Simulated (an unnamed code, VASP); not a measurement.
# Sr2SO: VASP beside the unnamed code

INCAR

```
SYSTEM = Sr2SO
PREC = Accurate ; ENCUT = 520
EDIFF = 1E-6 ; ISMEAR = 0
SIGMA = 0.01 ; LREAL = .FALSE.
LASPH = .TRUE. ; NELM = 100
ALGO = Normal ; ISIF = 2
LWAVE = .FALSE. ; LCHARG = .TRUE.
GGA = B5 ; ALDAX = 1.0
AGGAX = 1.0 ; AGGAC = 1.0
ALDAC = 0.0 ; LELF = .TRUE.
LVHAR = .TRUE. ; NBANDS = 24
```

File KPOINTS:

```
regular mesh
0
G
  4 4 4
  0 0 0
```

Contents of POSCAR:

```
Sr2SO
1.0
    4.0432370000      0.0000000000      0.0000000000
    0.0000000000      4.0432370000      0.0000000000
    0.0000000000      0.0000000000      5.7180000000
Sr S O
2 1 1
Direct
    0.0000000000      0.0000000000      0.0000000000
    0.5000000000      0.5000000000      0.5000000000
    0.0000000000      0.0000000000      0.5000000000
    0.5000000000      0.5000000000      0.0000000000
```

Input for the unnamed code:

```yaml
crystal:
  lattice:
    - [4.043237, 0.0, 0.0]
    - [0.0, 4.043237, 0.0]
    - [0.0, 0.0, 5.718]
  atoms:
    - { symbol: Sr, position: [0.0, 0.0, 0.0] }
    - { symbol: Sr, position: [0.5, 0.5, 0.5] }
    - { symbol: S, position: [0.0, 0.0, 0.5] }
    - { symbol: O, position: [0.5, 0.5, 0.0] }
basis:
  ecutwfc: 510.0
kpoints:
  mp_grid:
    grid: [4, 4, 4]
hamiltonian:
  xc: blyp
scf:
  occupations:
    method: fixed
output:
  stress: true
```

Alike in both runs: task single point; functional BLYP; k mesh 4 × 4 × 4; no spin polarisation.

|  | VASP | unnamed code |
| --- | --- | --- |
| version | VASP 6.6.1 | unnamed code |
| potentials or method | VASP PAW PBE potentials, release 64 (Sr_sv, S, O), cutoff 520 eV | plane waves, PAW |
| occupations | gaussian, width 0.01 eV | fixed |
| valence electrons in the cell | 32 | 32 |

The unnamed code gave:

```
pressure (GPa) : 1.9
```

**Question.** What did VASP give for the same quantities?

**Answer.** Pressure (GPa): 2.1.

VASP's potentials were made for PBE, not for BLYP.
